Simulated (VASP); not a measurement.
# TaAs3 (R-3m) in VASP: notebook

The runs below take TaAs3 through single point, with PBE.

Program: VASP 6.6.1. These are calculated values, not measurements. Logs are shortened: lines on timing, memory, paths and dates and some standing lists are left out, and cuts for length are marked.

## (1) The cell of the first run

The structure is trigonal, space group R-3m (No. 166). Conventional cell: a = 7.861 Å, b = 7.861 Å, c = 8.431 Å, α = 90.00°, β = 90.00°, γ = 120.00°. Within 3.5 Å of Ta (site symmetry 3m) lie 9 As at 2.67 to 3.14 Å and 1 Ta at 2.85 Å. As (site symmetry m) has 3 Ta at 2.67 to 3.14 Å and 6 As at 2.68 to 3.43 Å within 3.5 Å.

## (2) Single point, PBE

Contents of INCAR:

```
PREC     = Accurate       # precision mode
ENCUT    = 520            # plane-wave cutoff, eV
EDIFF    = 1E-7           # SCF threshold, eV
ISMEAR   = 0              # smearing method
SIGMA    = 0.1            # smearing width, eV
LREAL    = False          # projectors in reciprocal space
LASPH    = True           # aspherical terms in the spheres
NELM     = 80             # most SCF steps
ALGO     = Normal         # electronic algorithm
ISIF     = 2              # what is computed and relaxed
LWAVE    = False          # write WAVECAR
LCHARG   = False          # write CHGCAR
GGA      = PE             # functional
NBANDS   = 36             # bands
```

Contents of KPOINTS:

```
Automatic mesh
0
Gamma
  3 3 3
```

Contents of POSCAR:

```
TaAs3
1.0
    3.9302999504      2.2691597343      2.8101853876
   -3.9302999504      2.2691597343      2.8101853876
    0.0000000000     -4.5383194687      2.8101853876
Ta As
2 6
Direct
    0.1687370903      0.1687370903      0.1687370903
    0.8312629097      0.8312629097      0.8312629097
    0.7639016260      0.3270711609      0.7639016260
    0.7639016260      0.7639016260      0.3270711609
    0.3270711609      0.7639016260      0.7639016260
    0.2360983740      0.6729288391      0.2360983740
    0.6729288391      0.2360983740      0.2360983740
    0.2360983740      0.2360983740      0.6729288391
```

Potentials or basis: VASP PAW PBE potentials, release 64 (Ta_pv, As).

Launch:

```sh
$ cat potpaw_PBE.64/Ta_pv/POTCAR potpaw_PBE.64/As/POTCAR > POTCAR
$ mpirun -np 1 vasp_std > vasp.out
```

OUTCAR:

```text
PREC = Accurate
   ENCUT = 520
   EDIFF = 1E-7
   ISMEAR = 0
   LREAL = False
   LASPH = True
   NELM = 80
   ISIF = 2
   GGA = PE

 ion  position               nearest neighbor table
   1  0.169  0.169  0.169-   7 2.67   6 2.67   8 2.67   8 2.75   7 2.75   6 2.75   2 2.85   4 3.14
                             5 3.14   3 3.14
   2  0.831  0.831  0.831-   3 2.67   5 2.67   4 2.67   4 2.75   5 2.75   3 2.75   1 2.85   8 3.14
                             6 3.14   7 3.14
   3  0.764  0.327  0.764-   2 2.67   7 2.68   8 2.68   2 2.75   8 2.81   7 2.81   1 3.14
   4  0.764  0.764  0.327-   2 2.67   6 2.68   7 2.68   2 2.75   7 2.81   6 2.81   1 3.14
   5  0.327  0.764  0.764-   2 2.67   6 2.68   8 2.68   2 2.75   8 2.81   6 2.81   1 3.14
   6  0.236  0.673  0.236-   1 2.67   5 2.68   4 2.68   1 2.75   4 2.81   5 2.81   2 3.14
   7  0.673  0.236  0.236-   1 2.67   3 2.68   4 2.68   1 2.75   4 2.81   3 2.81   2 3.14
   8  0.236  0.236  0.673-   1 2.67   5 2.68   3 2.68   1 2.75   3 2.81   5 2.81   2 3.14

  LATTYP: Found a trigonal (rhomboedric) cell.
 ALAT       =     5.3379289535
 COS(alpha) =    -0.0842659241

  Lattice vectors:

 A1 = (   3.9302999504,   2.2691597343,   2.8101853876)
 A2 = (  -3.9302999504,   2.2691597343,   2.8101853876)
 A3 = (   0.0000000000,  -4.5383194687,   2.8101853876)

Analysis of symmetry for initial positions (statically):
=====================================================================
 Subroutine PRICEL returns:
 Original cell was already a primitive cell.

 Routine SETGRP: Setting up the symmetry group for a
 trigonal (rhombohedral) supercell.

 Subroutine GETGRP returns: Found 12 space group operations
 (whereof 12 operations were pure point group operations)
 out of a pool of 12 trial point group operations.

The static configuration has the point symmetry D_3d.

Analysis of symmetry for dynamics (positions and initial velocities):
=====================================================================
 Subroutine PRICEL returns:
 Original cell was already a primitive cell.

 Routine SETGRP: Setting up the symmetry group for a
 trigonal (rhombohedral) supercell.

 Subroutine GETGRP returns: Found 12 space group operations
 (whereof 12 operations were pure point group operations)
 out of a pool of 12 trial point group operations.

The dynamic configuration has the point symmetry D_3d.

 Subroutine INISYM returns: Found 12 space group operations
 (whereof 12 operations are pure point group operations),
 and found     1 'primitive' translations

----------------------------------------------------------------------------------------

                                     Primitive cell

  volume of cell :     150.3755

  direct lattice vectors                    reciprocal lattice vectors
     3.930299950  2.269159734  2.810185388     0.127216754  0.073448627  0.118616136
    -3.930299950  2.269159734  2.810185388    -0.127216754  0.073448627  0.118616136
     0.000000000 -4.538319469  2.810185388     0.000000000 -0.146897254  0.118616136

  length of vectors
     5.337928953  5.337928953  5.337928954     0.188808345  0.188808345  0.188808345

  position of ions in fractional coordinates (direct lattice)
     0.168737090  0.168737090  0.168737090
     0.831262910  0.831262910  0.831262910
     0.763901626  0.327071161  0.763901626
     0.763901626  0.763901626  0.327071161
     0.327071161  0.763901626  0.763901626
     0.236098374  0.672928839  0.236098374
     0.672928839  0.236098374  0.236098374
     0.236098374  0.236098374  0.672928839

  ion indices of the primitive-cell ions
   primitive index   ion index
                 1           1
                 2           2
                 3           3
                 4           4
                 5           5
                 6           6
                 7           7
                 8           8

----------------------------------------------------------------------------------------

 KPOINTS: Automatic mesh

Automatic generation of k-mesh.
 Grid dimensions read from file:
 generate k-points for:    3    3    3

 Generating k-lattice:

  Cartesian coordinates                     Fractional coordinates (reciprocal lattice)
     0.042405585  0.024482876  0.039538712     0.333333333 -0.000000000  0.000000000
    -0.042405585  0.024482876  0.039538712    -0.000000000  0.333333333  0.000000000
     0.000000000 -0.048965751  0.039538712     0.000000000  0.000000000  0.333333333

  Length of vectors
     0.062936115  0.062936115  0.062936115

  Shift w.r.t. Gamma in fractional coordinates (k-lattice)
     0.000000000  0.000000000  0.000000000

 Subroutine IBZKPT returns following result:
 ===========================================

 Found      6 irreducible k-points:

 Following reciprocal coordinates:
            Coordinates               Weight
  0.000000  0.000000  0.000000      1.000000
  0.333333  0.000000 -0.000000      6.000000
  0.333333  0.333333 -0.000000      6.000000
 -0.333333  0.333333  0.000000      6.000000
  0.333333  0.333333  0.333333      2.000000
 -0.333333  0.333333  0.333333      6.000000
   k-points           NKPTS =      6   k-points in BZ     NKDIM =      6   number of bands    NBANDS=     36
   number of dos      NEDOS =    301   number of ions     NIONS =      8
   total plane-waves  NPLWV =  64000
   dimension x,y,z NGX =    40 NGY =   40 NGZ =   40
   dimension x,y,z NGXF=    80 NGYF=   80 NGZF=   80
   ions per type =               2   6
   NGX,Y,Z   is equivalent  to a cutoff of  12.46, 12.46, 12.46 a.u.
   NGXF,Y,Z  is equivalent  to a cutoff of  24.92, 24.92, 24.92 a.u.
 SYSTEM =  unknown system
   PREC   = accura    normal or accurate (medium, high low for compatibility)
   ISTART =      0    job   : 0-new  1-cont  2-samecut
   ICHARG =      2    charge: 1-file 2-atom 10-const
   ISPIN  =      1    spin polarized calculation?
   LNONCOLLINEAR =      F non collinear calculations
   LSORBIT =      F    spin-orbit coupling
   LASPH  =      T    aspherical Exc in radial PAW
   ENCUT  =  520.0 eV  38.22 Ry    6.18 a.u.   9.93  9.93  9.93*2*pi/ulx,y,z
   NELM   =     80;   NELMIN=  2; NELMDL= -5     # of ELM steps
   EDIFF  = 0.1E-06   stopping-criterion for ELM
   LREAL  =      F    real-space projection
   EDIFFG = 0.1E-05   stopping-criterion for IOM
   NSW    =      0    number of steps for IOM
   IBRION =     -1    ionic relax: 0-MD 1-quasi-New 2-CG
   NFREE  =      0    steps in history (QN), initial steepest desc. (CG)
   ISIF   =      2    stress and relaxation
   ISYM   =      2    0-nonsym 1-usesym 2-fastsym
   POTIM  = 0.5000    time-step for ionic-motion
   TEBEG  =    0.0;   TEEND  =   0.0 temperature during run
   PSTRESS=    0.0 pullay stress
   NELECT =      52.0000    total number of electrons
   NUPDOWN=      -1.0000    fix difference up-down
   EMIN   =  10.00;   EMAX   =-10.00  energy-range for DOS
   EFERMI =   0.00;   METHOD = LEGACY
   ISMEAR =     0;   SIGMA  =   0.10  broadening in eV -4-tet -1-fermi 0-gaus
   EFERMI_NEDOS =   21; number of points for ismear=-14 and -15
   IALGO  =     38    algorithm
   IMIX   =      4    mixing-type and parameters
     AMIX     =   0.40;   BMIX     =  1.00
     AMIX_MAG =   1.60;   BMIX_MAG =  1.00
  volume/ion in A,a.u.               =      18.80       126.85
  Fermi-wavevector in a.u.,A,eV,Ry     =   1.149080  2.171446 17.964928  1.320385
  Thomas-Fermi vector in A             =   2.285752
   LORBIT       =      0    0 simple, 1 ext, 2 COOP (PROOUT), +10 PAW based schemes
   GGA     = PE    functional components
   LHFCALC =     F    Hartree Fock is set to
   AEXX    =    0.0000 exact exchange contribution
   IVDW    =     0    specifies the selected vdW correction
   LEPSILON=     F    determine dielectric tensor
   LRPA    =     F    only Hartree local field effects (RPA)
 non-spin polarized calculation
 Gauss-broadening in eV      SIGMA  =   0.10
  energy-cutoff  :      520.00
  volume of cell :      150.38
 maximum number of plane-waves:      4072
   NGX = 19   NGY = 19   NGZ = 19

 number of electron      52.0000009 magnetization

 Free energy of the ion-electron system (eV)
  ---------------------------------------------------
  ext. energy  EPLUGINS =         0.00000000
  ---------------------------------------------------
  free energy    TOTEN  =       -51.13978208 eV

  energy without entropy =      -51.11363497  energy(sigma->0) =      -51.12670853

 E-fermi :   6.6375     XC(G=0): -11.1217

 val. band max:        6.6240500418   @ k =  -0.3333   0.3333   0.0000
 cond. band min:       6.6779470720   @ k =   0.3333   0.3333  -0.0000
 fundamental gap:      0.0538970302
 Fermi energy:         6.6374821205

 k-point     1 :       0.0000    0.0000    0.0000
  band No.  band energies     occupation
      1     -28.5629      2.00000
      2     -28.5629      2.00000
      3     -28.5480      2.00000
      4     -28.5179      2.00000
      5     -28.5179      2.00000
      6     -28.1395      2.00000
[... 28 lines left out ...]
     35       9.4866      0.00000
     36       9.6248      0.00000

 k-point     2 :       0.3333    0.0000   -0.0000
  band No.  band energies     occupation
      1     -28.5659      2.00000
      2     -28.5628      2.00000
      3     -28.5483      2.00000
      4     -28.5178      2.00000
      5     -28.5157      2.00000
      6     -28.1395      2.00000
[... 28 lines left out ...]
     35      10.0315      0.00000
     36      10.0580      0.00000

 k-point     3 :       0.3333    0.3333   -0.0000
  band No.  band energies     occupation
      1     -28.5675      2.00000
      2     -28.5641      2.00000
      3     -28.5488      2.00000
      4     -28.5168      2.00000
      5     -28.5144      2.00000
      6     -28.1393      2.00000
[... 28 lines left out ...]
     35       9.3141      0.00000
     36       9.5562      0.00000

 k-point     4 :      -0.3333    0.3333    0.0000
  band No.  band energies     occupation
      1     -28.5674      2.00000
      2     -28.5639      2.00000
      3     -28.5490      2.00000
      4     -28.5170      2.00000
      5     -28.5144      2.00000
      6     -28.1391      2.00000
[... 28 lines left out ...]
     35       9.5886      0.00000
     36       9.9274      0.00000

 k-point     5 :       0.3333    0.3333    0.3333
  band No.  band energies     occupation
      1     -28.5671      2.00000
      2     -28.5671      2.00000
      3     -28.5495      2.00000
      4     -28.5146      2.00000
      5     -28.5146      2.00000
      6     -28.1389      2.00000
[... 28 lines left out ...]
     35       9.5492      0.00000
     36       9.6039      0.00000

 k-point     6 :      -0.3333    0.3333    0.3333
  band No.  band energies     occupation
      1     -28.5670      2.00000
      2     -28.5669      2.00000
      3     -28.5494      2.00000
      4     -28.5148      2.00000
      5     -28.5147      2.00000
      6     -28.1389      2.00000
[... 28 lines left out ...]
     35       9.7942      0.00000
     36      10.1356      0.00000

------------------------ aborting loop because EDIFF is reached ----------------------------------------

  FORCE on cell =-STRESS in cart. coord.  units (eV):
  Direction    XX          YY          ZZ          XY          YZ          ZX
  --------------------------------------------------------------------------------------
  -------------------------------------------------------------------------------------
  Total        0.2445911      0.2445911      0.1038870      0.0000000     -0.0000000      0.0000000
  in kB        2.6059995      2.6059995      1.1068650      0.0000000     -0.0000000      0.0000000
  external PRESSURE =       2.1062880 kB  Pullay stress =       0.0000000 kB

 VOLUME and BASIS-vectors are now :
 -----------------------------------------------------------------------------
  energy-cutoff  :      520.00
  volume of cell :      150.38
      direct lattice vectors                 reciprocal lattice vectors
     3.930299950  2.269159734  2.810185388     0.127216754  0.073448627  0.118616136
    -3.930299950  2.269159734  2.810185388    -0.127216754  0.073448627  0.118616136
     0.000000000 -4.538319469  2.810185388     0.000000000 -0.146897254  0.118616136

 POSITION                                       TOTAL-FORCE (eV/Angst)
 -----------------------------------------------------------------------------------
      0.00000     -0.00000      1.42255         0.000000      0.000000     -0.007732
      0.00000     -0.00000      7.00801         0.000000     -0.000000      0.007732
      1.71687     -0.99124      5.21254        -0.009913      0.005723     -0.009499
      0.00000      1.98248      5.21254         0.000000     -0.011446     -0.009499
     -1.71687     -0.99124      5.21254         0.009913      0.005723     -0.009499
     -1.71687      0.99124      3.21802         0.009913     -0.005723      0.009499
      1.71687      0.99124      3.21802        -0.009913     -0.005723      0.009499
      0.00000     -1.98248      3.21802         0.000000      0.011446      0.009499
 -----------------------------------------------------------------------------------
    total drift:                               -0.000000     -0.000000     -0.000000

  FREE ENERGIE OF THE ION-ELECTRON SYSTEM (eV)
  ---------------------------------------------------
  free  energy   TOTEN  =       -51.1397820832 eV

  energy  without entropy=      -51.1136349671  energy(sigma->0) =      -51.12670853
```

Wall time 36 s (1 thread of Intel Xeon 6975P-C (Granite Rapids), shared host); peak memory 0.24 GiB.

Results:

- Free energy: -51.1398 eV
- Pressure: 0.2 GPa
- Largest force: 0.015 eV/Å
- Band gap on the k mesh: zero (bands 26 and 27 overlap by 0.79 eV)

Forces on the atoms (eV/Å):
```
Ta   0.000  0.000 -0.008
Ta   0.000  0.000  0.008
As  -0.010  0.006 -0.009
As   0.000 -0.011 -0.009
As   0.010  0.006 -0.009
As   0.010 -0.006  0.009
As  -0.010 -0.006  0.009
As   0.000  0.011  0.009
```

Caveat: the k points lie up to 0.40 Å⁻¹ apart, too coarse for converged energies and pressures of a metal; spin-orbit coupling is left out, which moves the levels of the heavy elements.

## (3) Single point, PBE

This run uses another cell than the first one, of 20.62 Å³/atom.

Contents of INCAR:

```
SYSTEM = TaAs3
ALGO = Normal
EDIFF = 1E-6
ENCUT = 520
GGA = PE
ISIF = 2
ISMEAR = 0
LASPH = .TRUE.
LCHARG = .FALSE.
LREAL = .FALSE.
LWAVE = .FALSE.
NBANDS = 36
NELM = 60
PREC = Accurate
SIGMA = 0.1
```

Contents of KPOINTS:

```
k-points
0
G
  3 3 3
  0 0 0
```

Contents of POSCAR:

```
TaAs3
1.0
    3.7010131965      2.1367809653      3.4759809020
   -3.7010131965      2.1367809653      3.4759809020
    0.0000000000     -4.2735619305      3.4759809020
Ta As
2 6
Direct
    0.2690000000      0.2690000000      0.2690000000
    0.7310000000      0.7310000000      0.7310000000
    0.7970000000      0.2520000000      0.7970000000
    0.7970000000      0.7970000000      0.2520000000
    0.2520000000      0.7970000000      0.7970000000
    0.2030000000      0.7480000000      0.2030000000
    0.7480000000      0.2030000000      0.2030000000
    0.2030000000      0.2030000000      0.7480000000
```

Potentials or basis: VASP PAW PBE potentials, release 64 (Ta_pv, As).

Launch:

```sh
$ cat potpaw_PBE.64/Ta_pv/POTCAR potpaw_PBE.64/As/POTCAR > POTCAR
$ mpirun -np 1 vasp_std > vasp.out
```

Run time: 30 s. Hardware: 1 thread of Intel Xeon 6975P-C (Granite Rapids), shared host; peak memory 0.25 GiB.

Results (log left out):

| Property | Result |
| --- | --- |
| Free energy | -46.0118 eV |
| Pressure | 13.0 GPa |
| Largest force | 4.993 eV/Å |
| Band gap on the k mesh | zero (bands 26 and 27 overlap by 0.54 eV) |

Forces on the atoms (eV/Å):
```
Ta   0.000  0.000 -0.484
Ta   0.000  0.000  0.484
As  -2.911  1.681 -3.692
As   0.000 -3.362 -3.692
As   2.911  1.681 -3.692
As   2.911 -1.681  3.692
As  -2.911 -1.681  3.692
As   0.000  3.362  3.692
```

Stress tensor (GPa, compression positive):
```
16.70  0.00  0.00
 0.00 16.70  0.00
 0.00  0.00  5.60
```

Levels at points of the mesh, in eV from the Fermi level:
| k point | band 22 | band 23 | band 24 | band 25 | band 26 | band 27 | band 28 | band 29 | band 30 | band 31 |
| --- | --- | --- | --- | --- | --- | --- | --- | --- | --- | --- |
| (0.00, 0.00, 0.00) | -2.07 | -1.89 | -1.89 | -0.46 | -0.46 | 0.30 | 0.56 | 0.56 | 0.65 | 1.83 |

Caveat: the k points lie up to 0.38 Å⁻¹ apart, too coarse for converged energies and pressures of a metal; spin-orbit coupling is left out, which moves the levels of the heavy elements; forces of over 1 eV/Å act on the atoms, so gaps and moduli don't describe the material at rest.

The gap in the log of VASP goes by the Fermi energy; the results here count the filled bands.